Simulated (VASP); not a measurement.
Wanted: the native input for a VASP 6.6.1 run.

| Quantity | Value |
| --- | --- |
| Task | single point |
| Functional | PBE |
| Dispersion | D3(BJ) |
| Potentials or basis | VASP PAW PBE potentials, release 64 (Cu_sv_GW, F, H) |
| Cutoff | 610 eV |
| k mesh | 4 × 4 × 1 |
| Occupations | fermi-dirac, width 0.15 eV |
| Spin | no spin polarisation |
| Dipole correction | no |
| Further INCAR settings | ALGO = Normal; EDIFF = 1e-06; NBANDS = 131; NELMDL = -8 |

The structure of Cu12HF lies in POSCAR:

```
Cu12HF
1.0
    5.1053110000      0.0000000000      0.0000000000
    2.5526550000      4.4213290000      0.0000000000
    0.0000000000      0.0000000000     17.1684690000
Cu F H
12 1 1
Direct
    0.1666667508      0.1666666290      0.0582463119
    0.6666666529      0.1666666290      0.0582463119
    0.1666665963      0.6666667421      0.0582463119
    0.6666666943      0.6666667421      0.0582463119
   -0.1659687375      0.3331613639      0.1771520221
    0.3330928483      0.3332692500      0.1771746217
   -0.1661882011      0.8331750476      0.1773400995
    0.3334358154      0.8339558083      0.1772248300
    0.0011552670     -0.0005891894      0.2962375970
    0.5010389712      0.0005489300      0.2964501377
    0.0003212132      0.4997612709      0.2964633014
    0.4997938555      0.5002183733      0.2953613394
    0.9016787233      0.1342718445      0.4583628861
    0.7315613743      0.2571012019      0.4269167507
```

These files were run (other wordings do the same):

INCAR

```
PREC = Accurate ; ENCUT = 610
EDIFF = 1E-6 ; ISMEAR = -1
SIGMA = 0.15 ; LREAL = False
LASPH = True ; NELM = 120
ALGO = Normal ; ISIF = 2
LWAVE = False ; LCHARG = False
GGA = PE ; IVDW = 12
NBANDS = 131 ; GGA_COMPAT = False
NELMDL = -8
```

KPOINTS

```
regular mesh
0
Gamma
  4 4 1
```

Potentials or basis: VASP PAW PBE potentials, release 64 (Cu_sv_GW, F, H).

Command:

```bash
$ cat potpaw_PBE.64/Cu_sv_GW/POTCAR potpaw_PBE.64/F/POTCAR potpaw_PBE.64/H/POTCAR > POTCAR
$ mpirun -np 1 vasp_std > vasp.out
```

It gave:

The largest force is 0.234 eV/Å and the band gap on the k mesh is zero (bands 118 and 119 overlap by 0.03 eV). The dispersion energy per atom is -0.342 eV.

Caveat: there is no dipole correction, which matters where the two faces differ.

It took 55 min on 1 thread of Intel(R) Xeon(R) Platinum 8259CL CPU @ 2.50GHz (Skylake/Cascade Lake) (shared host), peak memory 0.84 GiB.
